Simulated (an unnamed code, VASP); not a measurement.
# One calculation of Cu3O, two programs

```xyz
4
Lattice="0.0000 2.8165 2.8165 2.8165 0.0000 2.8165 2.8165 2.8165 0.0000" Properties=species:S:1:pos:R:3 pbc="T T T"
Cu    1.4082    1.4082    1.4082
Cu    4.2247    4.2247    4.2247
Cu    2.8165    2.8165    2.8165
O     0.0000    0.0000    0.0000
```

Change from the starting cell: species swapped into the NaHg3 type (Fm-3m, No. 225).

Alike in both runs: functional PBE; k mesh 14 × 14 × 14; occupations gaussian, width 0.1 eV; no spin polarisation.

The unnamed code relaxed the structure, and its values are those at the end. VASP's run is a single point on that final structure, the one shown.

```csv
,VASP,unnamed code
version,VASP 6.6.1,unnamed code
potentials or method,"VASP PAW PBE potentials, release 64 (Cu, O)","scalar-relativistic, plane waves, PAW"
plane-wave cutoff (eV),520,420
valence electrons in the cell,39,63
```

|  | VASP | unnamed code | unnamed code less VASP |
| --- | --- | --- | --- |
| gap on the k mesh at the Fermi level (eV) | none | none | - |
| pressure (GPa) | 0.1 | 0.0 | -0.13 |

A gap of «none» marks a metal or a gap that the smearing closes. VASP's potentials hold 39 valence electrons a cell and the unnamed code's 63, so a difference there can come from the potentials and not from the codes.

Time and hardware:

- unnamed code: 93 s of wall time on 1 thread of an AMD EPYC (Zen 3), started by `dft run input.yaml --threads 1 --pin off --max-ram 2560MiB --backend cpu --events-out ev --progress --plain --runs-dir out`.

Each time is that of a single run on a host shared with other jobs, which can slow it. The unnamed code's time covers its whole relaxation, of 5 steps. The unnamed code was a development build.
